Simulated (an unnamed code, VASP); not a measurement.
**One calculation of BN, two programs**

Contents of POSCAR:

```
BN
1.0
    0.0000000000      1.8048245554      1.8048245554
    1.8048245554      0.0000000000      1.8048245554
    1.8048245554      1.8048245554      0.0000000000
B N
1 1
Direct
    0.0000000000      0.0000000000      0.0000000000
    0.2500000000      0.2500000000      0.2500000000
```

The input INCAR.step1:

```
SYSTEM = BN
PREC = Accurate
ENCUT = 520
EDIFF = 1E-5
ISMEAR = 0
SIGMA = 0.01
LREAL = .FALSE.
LASPH = .TRUE.
NELM = 60
ALGO = Normal
ISIF = 2
LWAVE = .TRUE.
NBANDS = 11
GGA = PE
```

File INCAR.step2:

```
SYSTEM = BN
PREC = Accurate
ENCUT = 520
EDIFF = 1E-6
ISMEAR = 0
SIGMA = 0.01
LREAL = .FALSE.
LASPH = .TRUE.
NELM = 60
ALGO = Normal
ISIF = 2
LWAVE = .FALSE.
LCHARG = .TRUE.
GGA = PE
LHFCALC = .TRUE.
HFSCREEN = 0.2079
PRECFOCK = Normal
LELF = .TRUE.
LVHAR = .TRUE.
NBANDS = 11
ISTART = 1
```

Contents of KPOINTS:

```
regular mesh
0
G
  8 8 8
  0 0 0
```

Input for the unnamed code:

```yaml
crystal:
  lattice:
    - [0.0, 1.8048245554, 1.8048245554]
    - [1.8048245554, 0.0, 1.8048245554]
    - [1.8048245554, 1.8048245554, 0.0]
  atoms:
    - { symbol: B, position: [0.0, 0.0, 0.0] }
    - { symbol: "N", position: [0.25, 0.25, 0.25] }
kpoints:
  mp_grid: { grid: [8, 8, 8] }
  band_path:
    path:
      - [0.0, 0.0, 0.0]
      - [-0.5, -0.5, 0.0]
      - [-0.375, -0.375, 0.25]
      - [-0.375, 0.0, 0.375]
      - [0.0, 0.0, 0.5]
      - [-0.5, -0.25, 0.25]
    npoints: 1
hamiltonian:
  xc: hse06
scf:
  occupations: { method: fixed }
  n_extra_bands: 4
output:
  forces: true
  stress: true
  eigenvalues: true
```

Alike in both runs: task single point; functional HSE06; k mesh 8 × 8 × 8; no spin polarisation.

|  | VASP | unnamed code |
| --- | --- | --- |
| version | VASP 6.6.1 | unnamed code |
| potentials or method | VASP PAW PBE potentials, release 64 (B, N) | plane waves, PAW |
| plane-wave cutoff (eV) | 520 | 420 |
| occupations | gaussian, width 0.01 eV | fixed |
| valence electrons in the cell | 8 | 8 |

|  | VASP | unnamed code | unnamed code less VASP |
| --- | --- | --- | --- |
| gap on the k mesh at the Fermi level (eV) | 5.78 | 5.79 | +0.015 |
| pressure (GPa) | -3.9 | -4.4 | -0.49 |

The unnamed code's warnings: stress exchange threshold loose, stress scf threshold loose.

Cost of the runs:

|  | unnamed code | VASP |
| --- | --- | --- |
| wall time | 28 s | not given |
| run on | 1 thread | 1 core |
| processor | Arm Neoverse V1 | Intel Xeon Platinum 8488C (Sapphire Rapids) |
| launch command | `dft run input.yaml --threads 1 --pin off --max-ram 2304MiB --backend cpu --events-out ev --progress --plain --runs-dir out` | `mpirun -np 1 vasp_std > vasp.out` |

Each run was timed once on a host shared with other jobs, which can slow it. A run may also have computed things that aren't shown. The unnamed code was a development build.
